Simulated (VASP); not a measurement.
# Au (P6_3/mmc) in VASP: a series of runs

Runs on Au. Level: PBE. Tasks: single point.

All numbers are computed with VASP 6.6.1; they aren't measurements. Logs are shortened: lines on timing, memory, paths and dates and some standing lists are left out, and cuts for length are marked.

## 1. The cell of the first run

It takes space group P6_3/mmc (No. 194, hexagonal). The conventional cell has a = 2.900 Å, b = 2.900 Å, c = 4.831 Å, α = 90.00°, β = 90.00°, γ = 120.00°. Au (site symmetry -6m2) has 12 Au at 2.90 to 2.94 Å within 3.8 Å.

This isn't the form of Au at room conditions, which is fcc.

## 2. Single point, PBE (z stretched by -1 %, then relaxed in part)

Input file INCAR:

```
PREC = Accurate ; ENCUT = 520
EDIFF = 1E-6 ; ISMEAR = -1
SIGMA = 0.05 ; LREAL = F
LASPH = T ; NELM = 80
ALGO = Normal ; ISIF = 2
LWAVE = F ; LCHARG = F
GGA = PE ; NBANDS = 18
```

Input file KPOINTS:

```
Automatic mesh
0
Gamma
  18 18 10
```

Input file POSCAR:

```
Au
1.0
    2.9000000000      0.0000000000      0.0000000000
   -1.4500000000      2.5114736710      0.0000000000
    0.0000000000      0.0000000000      4.8312000000
Au
2
Direct
    0.3333333333      0.6666666667      0.7500000000
    0.6666666667      0.3333333333      0.2500000000
```

Potentials or basis: VASP PAW PBE potentials, release 64 (Au).

Command:

```
$ cat potpaw_PBE.64/Au/POTCAR > POTCAR
$ mpirun -np 1 vasp_std > vasp.out
```

OUTCAR:

```text
PREC = Accurate
   ENCUT = 520
   EDIFF = 1E-6
   ISMEAR = -1
   LREAL = F
   LASPH = T
   NELM = 80
   ISIF = 2
   GGA = PE

 ion  position               nearest neighbor table
   1  0.333  0.667  0.750-   2 2.94   2 2.94   2 2.94   2 2.94   2 2.94   2 2.94
   2  0.667  0.333  0.250-   1 2.94   1 2.94   1 2.94   1 2.94   1 2.94   1 2.94

  LATTYP: Found a hexagonal cell.
 ALAT       =     2.9000000000
 C/A-ratio  =     1.6659310345

  Lattice vectors:

 A1 = (   2.9000000000,   0.0000000000,   0.0000000000)
 A2 = (  -1.4500000000,   2.5114736710,   0.0000000000)
 A3 = (   0.0000000000,   0.0000000000,   4.8312000000)

Analysis of symmetry for initial positions (statically):
=====================================================================
 Subroutine PRICEL returns:
 Original cell was already a primitive cell.

 Routine SETGRP: Setting up the symmetry group for a
 hexagonal supercell.

 Subroutine GETGRP returns: Found 24 space group operations
 (whereof 12 operations were pure point group operations)
 out of a pool of 24 trial point group operations.

The static configuration has the point symmetry D_3d.
 The point group associated with its full space group is D_6h.

Analysis of symmetry for dynamics (positions and initial velocities):
=====================================================================
 Subroutine PRICEL returns:
 Original cell was already a primitive cell.

 Routine SETGRP: Setting up the symmetry group for a
 hexagonal supercell.

 Subroutine GETGRP returns: Found 24 space group operations
 (whereof 12 operations were pure point group operations)
 out of a pool of 24 trial point group operations.

The dynamic configuration has the point symmetry D_3d.
 The point group associated with its full space group is D_6h.

 Subroutine INISYM returns: Found 24 space group operations
 (whereof 12 operations are pure point group operations),
 and found     1 'primitive' translations

----------------------------------------------------------------------------------------

                                     Primitive cell

  volume of cell :      35.1870

  direct lattice vectors                    reciprocal lattice vectors
     2.900000000  0.000000000  0.000000000     0.344827586  0.199086300  0.000000000
    -1.450000000  2.511473671  0.000000000     0.000000000  0.398172599  0.000000000
     0.000000000  0.000000000  4.831200000     0.000000000  0.000000000  0.206987912

  length of vectors
     2.900000000  2.900000000  4.831200000     0.398172599  0.398172599  0.206987912

  position of ions in fractional coordinates (direct lattice)
     0.333333333  0.666666667  0.750000000
     0.666666667  0.333333333  0.250000000

  ion indices of the primitive-cell ions
   primitive index   ion index
                 1           1
                 2           2

----------------------------------------------------------------------------------------

 KPOINTS: Automatic mesh

Automatic generation of k-mesh.
 Grid dimensions read from file:
 generate k-points for:   18   18   10

 Generating k-lattice:

  Cartesian coordinates                     Fractional coordinates (reciprocal lattice)
     0.019157088  0.011060350  0.000000000     0.055555556  0.000000000  0.000000000
     0.000000000  0.022120700  0.000000000     0.000000000  0.055555556  0.000000000
     0.000000000  0.000000000  0.020698791     0.000000000  0.000000000  0.100000000

  Length of vectors
     0.022120700  0.022120700  0.020698791

  Shift w.r.t. Gamma in fractional coordinates (k-lattice)
     0.000000000  0.000000000  0.000000000

 Subroutine IBZKPT returns following result:
 ===========================================

 Found    222 irreducible k-points:

 Following reciprocal coordinates:
            Coordinates               Weight
  0.000000  0.000000  0.000000      1.000000
  0.055556  0.000000  0.000000      6.000000
  0.111111  0.000000  0.000000      6.000000
  0.166667  0.000000  0.000000      6.000000
  0.222222  0.000000  0.000000      6.000000
  0.277778  0.000000  0.000000      6.000000
[... 16 lines left out ...]
  0.333333  0.111111  0.000000     12.000000
  0.388889  0.111111  0.000000     12.000000
 [... further k-points ...]
   k-points           NKPTS =    222   k-points in BZ     NKDIM =    222   number of bands    NBANDS=     18
   number of dos      NEDOS =    301   number of ions     NIONS =      2
   total plane-waves  NPLWV =  20736
   dimension x,y,z NGX =    24 NGY =   24 NGZ =   36
   dimension x,y,z NGXF=    48 NGYF=   48 NGZF=   72
   ions per type =               2
   NGX,Y,Z   is equivalent  to a cutoff of  13.76, 13.76, 12.39 a.u.
   NGXF,Y,Z  is equivalent  to a cutoff of  27.52, 27.52, 24.78 a.u.
 SYSTEM =  unknown system
   PREC   = accura    normal or accurate (medium, high low for compatibility)
   ISTART =      0    job   : 0-new  1-cont  2-samecut
   ICHARG =      2    charge: 1-file 2-atom 10-const
   ISPIN  =      1    spin polarized calculation?
   LNONCOLLINEAR =      F non collinear calculations
   LSORBIT =      F    spin-orbit coupling
   LASPH  =      T    aspherical Exc in radial PAW
   ENCUT  =  520.0 eV  38.22 Ry    6.18 a.u.   5.39  5.39  8.98*2*pi/ulx,y,z
   NELM   =     80;   NELMIN=  2; NELMDL= -5     # of ELM steps
   EDIFF  = 0.1E-05   stopping-criterion for ELM
   LREAL  =      F    real-space projection
   EDIFFG = 0.1E-04   stopping-criterion for IOM
   NSW    =      0    number of steps for IOM
   IBRION =     -1    ionic relax: 0-MD 1-quasi-New 2-CG
   NFREE  =      0    steps in history (QN), initial steepest desc. (CG)
   ISIF   =      2    stress and relaxation
   ISYM   =      2    0-nonsym 1-usesym 2-fastsym
   POTIM  = 0.5000    time-step for ionic-motion
   TEBEG  =    0.0;   TEEND  =   0.0 temperature during run
   PSTRESS=    0.0 pullay stress
   NELECT =      22.0000    total number of electrons
   NUPDOWN=      -1.0000    fix difference up-down
   EMIN   =  10.00;   EMAX   =-10.00  energy-range for DOS
   EFERMI =   0.00;   METHOD = LEGACY
   ISMEAR =    -1;   SIGMA  =   0.05  broadening in eV -4-tet -1-fermi 0-gaus
   EFERMI_NEDOS =   21; number of points for ismear=-14 and -15
   IALGO  =     38    algorithm
   IMIX   =      4    mixing-type and parameters
     AMIX     =   0.40;   BMIX     =  1.00
     AMIX_MAG =   1.60;   BMIX_MAG =  1.00
  volume/ion in A,a.u.               =      17.59       118.73
  Fermi-wavevector in a.u.,A,eV,Ry     =   1.399873  2.645376 26.662565  1.959643
  Thomas-Fermi vector in A             =   2.522889
   LORBIT       =      0    0 simple, 1 ext, 2 COOP (PROOUT), +10 PAW based schemes
   GGA     = PE    functional components
   LHFCALC =     F    Hartree Fock is set to
   AEXX    =    0.0000 exact exchange contribution
   IVDW    =     0    specifies the selected vdW correction
   LEPSILON=     F    determine dielectric tensor
   LRPA    =     F    only Hartree local field effects (RPA)
 non-spin polarized calculation
  energy-cutoff  :      520.00
  volume of cell :       35.19
 maximum number of plane-waves:       978
 NGX is ok and might be reduce to    24

 number of electron      22.0000004 magnetization

 Free energy of the ion-electron system (eV)
  ---------------------------------------------------
  ext. energy  EPLUGINS =         0.00000000
  ---------------------------------------------------
  free energy    TOTEN  =        -6.41912518 eV

  energy without entropy =       -6.41202216  energy(sigma->0) =       -6.41557367

 E-fermi :   8.9107     XC(G=0): -12.5258

 val. band max:        8.9006834379   @ k =   0.4444   0.0000   0.5000
 cond. band min:       8.9273399673   @ k =   0.3889   0.0000   0.4000
 fundamental gap:      0.0266565294
 Fermi energy:         8.9107287600

 k-point     1 :       0.0000    0.0000    0.0000
  band No.  band energies     occupation
      1      -0.5722      2.00000
      2       1.8623      2.00000
      3       4.3018      2.00000
      4       4.5301      2.00000
      5       4.5301      2.00000
      6       4.8340      2.00000
[... 10 lines left out ...]
     17      27.0200      0.00000
     18      27.0200      0.00000

 k-point     2 :       0.0556    0.0000    0.0000
  band No.  band energies     occupation
      1      -0.4772      2.00000
      2       1.9401      2.00000
      3       4.2573      2.00000
      4       4.5680      2.00000
      5       4.5922      2.00000
      6       4.8008      2.00000
[... 10 lines left out ...]
     17      26.4745      0.00000
     18      26.6327      0.00000

 k-point     3 :       0.1111    0.0000    0.0000
  band No.  band energies     occupation
      1      -0.1983      2.00000
      2       2.1586      2.00000
      3       4.1405      2.00000
      4       4.6363      2.00000
      5       4.7599      2.00000
      6       4.7749      2.00000
[... 10 lines left out ...]
     17      25.3589      0.00000
     18      26.7892      0.00000

 k-point     4 :       0.1667    0.0000    0.0000
  band No.  band energies     occupation
      1       0.2444      2.00000
      2       2.4614      2.00000
      3       4.0103      2.00000
      4       4.5364      2.00000
      5       4.6890      2.00000
      6       4.9470      2.00000
[... 375 lines left out ...]
      4       4.1234      2.00000
      5       4.4908      2.00000
      6       4.6354      2.00000
[... 10 lines left out ...]
     17      22.7549      0.00000
     18      24.4547      0.00000

 k-point    23 :       0.3333    0.1111    0.0000
  band No.  band energies     occupation
      1       2.4778      2.00000
      2       2.7429      2.00000
      3       3.1044      2.00000
      4       4.4406      2.00000
      5       4.4924      2.00000
      6       4.8630      2.00000
[... 10 lines left out ...]
     17      21.7958      0.00000
     18      23.8532      0.00000

 k-point    24 :       0.3889    0.1111    0.0000
  band No.  band energies     occupation
      1       2.5904      2.00000
      2       2.6475      2.00000
      3       2.9566      2.00000
      4       4.4305      2.00000
      5       4.7464      2.00000
      6       4.8459      2.00000
[... 10 lines left out ...]
     17      20.9586      0.00000
     18      23.4990      0.00000

 [... further k-points ...]

------------------------ aborting loop because EDIFF is reached ----------------------------------------

  FORCE on cell =-STRESS in cart. coord.  units (eV):
  Direction    XX          YY          ZZ          XY          YZ          ZX
  --------------------------------------------------------------------------------------
  -------------------------------------------------------------------------------------
  Total        0.6842128      0.6842128      0.7205776      0.0000000      0.0000000      0.0000000
  in kB       31.1544523     31.1544523     32.8102626      0.0000000      0.0000000      0.0000000
  external PRESSURE =      31.7063891 kB  Pullay stress =       0.0000000 kB

 VOLUME and BASIS-vectors are now :
 -----------------------------------------------------------------------------
  energy-cutoff  :      520.00
  volume of cell :       35.19
      direct lattice vectors                 reciprocal lattice vectors
     2.900000000  0.000000000  0.000000000     0.344827586  0.199086300  0.000000000
    -1.450000000  2.511473671  0.000000000     0.000000000  0.398172599  0.000000000
     0.000000000  0.000000000  4.831200000     0.000000000  0.000000000  0.206987912

 POSITION                                       TOTAL-FORCE (eV/Angst)
 -----------------------------------------------------------------------------------
     -0.00000      1.67432      3.62340         0.000000     -0.000000      0.000000
      1.45000      0.83716      1.20780        -0.000000      0.000000      0.000000
 -----------------------------------------------------------------------------------
    total drift:                               -0.000000      0.000000     -0.000000

  FREE ENERGIE OF THE ION-ELECTRON SYSTEM (eV)
  ---------------------------------------------------
  free  energy   TOTEN  =        -6.4191251843 eV

  energy  without entropy=       -6.4120221641  energy(sigma->0) =       -6.41557367
```

Wall time 30 s (1 thread of Intel Xeon 6975P-C (Granite Rapids), shared host); peak memory 0.24 GiB.

Results:

* Free energy: -6.4191 eV
* Pressure: 3.2 GPa
* Band gap on the k mesh: zero (bands 11 and 12 overlap by 6.74 eV)

Stress tensor (GPa, compression positive):
```
3.12 0.00 0.00
0.00 3.12 0.00
0.00 0.00 3.28
```

Caveat: the cell differs from its parent crystal (z stretched by -1 %, then relaxed in part); the cell stands under pressure; spin-orbit coupling is left out, which moves the levels of the heavy elements.

[end of part 1 of 2]

The gap in the log of VASP goes by the Fermi energy; the results here count the filled bands.